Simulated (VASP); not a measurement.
A run of VASP 6.6.1:

Contents of INCAR:

```
  PREC = Accurate
  ENCUT = 520
  EDIFF = 1E-8
  ISMEAR = -1
  SIGMA = 0.01
  LREAL = Auto
  LASPH = T
  NELM = 150
  ALGO = Normal
  ISIF = 2
  LWAVE = F
  LCHARG = F
  ISPIN = 2
  MAGMOM = 0.19 0.01 0 0.04 0.01 0 0 0 0 0 0 0.04 0 0 0.01 0 0.01 0.01 0.01 0.01 0.01 0 0 0.01 0 0 0 0.01 0 0 0
  LORBIT = 11
  NUPDOWN = 1.0
  GGA = PE
  LEFG = T
  NELECT = 123.0
  NBANDS = 86
```

The input KPOINTS:

```
Automatic mesh
0
Gamma
  2 2 2
  0.5 0.5 0.5
```

The input POSCAR:

```
BeB15N15
1.0
   -3.6241103844      3.6241103844     -3.6241103844
    3.6241103844      3.6241103844      3.6241103844
    3.6241103844     -3.6241103844     -3.6241103844
B Be N
15 1 15
Direct
    0.0105953172      0.0111700401     -0.0040253524
    0.0031964925      0.2515293711      0.7519106421
    0.0041092326      0.5015520230      0.5011956115
   -0.0119175819      0.7513894099      0.2553051946
    0.2511372520      0.0035594154      0.7519386192
    0.2484464145      0.5046573863      0.2529927827
    0.2502724831      0.7537542177      0.0022272283
    0.5012274536      0.0044849500      0.5011622642
    0.5043057190      0.2488283337      0.2529981678
    0.4954221248      0.4957929151     -0.0028694667
    0.4997847048      0.7502102081      0.7495501558
    0.7513858830     -0.0115237188      0.2550839104
    0.7533533795      0.2506233610      0.0021992037
    0.7498859044      0.5001877360      0.7496009377
    0.7509442058      0.7512947636      0.5044514936
    0.2294886500      0.2298794445      0.4736230371
    0.0013707375      0.2561353755     -0.0004604050
    0.0033353454      0.5031720205      0.7523146534
   -0.0018500923      0.7502525284      0.5036559843
    0.2556883805      0.0017594882     -0.0003664205
    0.2466512118      0.2470139788      0.7565074214
    0.2488752280      0.5114334151      0.4985473036
    0.2467623722      0.7586337343      0.2511464392
    0.5027954160      0.0036709608      0.7523001037
    0.5110517598      0.2492464748      0.4985400791
    0.5015038854      0.5018681690      0.2530452302
    0.5015138327      0.7491248558      0.0017398728
    0.7500099621     -0.0014884633      0.5035668390
    0.7582797624      0.2471386809      0.2511203812
    0.7487509473      0.5018025627      0.0017547826
    0.7525704068      0.7529570503      0.7546143705
```

Potentials or basis: VASP PAW PBE potentials, release 64 (B, Be, N).

Command:

```sh
$ cat potpaw_PBE.64/B/POTCAR potpaw_PBE.64/Be/POTCAR potpaw_PBE.64/N/POTCAR > POTCAR
$ mpirun -np 1 vasp_std > vasp.out
```

Hardware: 1 thread of Intel(R) Xeon(R) 6975P-C (Granite Rapids), on a shared host.

Estimate the wall time of this run.

It took 3.8 min on 1 thread of Intel(R) Xeon(R) 6975P-C (Granite Rapids), on a shared host, peak memory 0.43 GiB. Counts: scf iterations 17, k points 4.
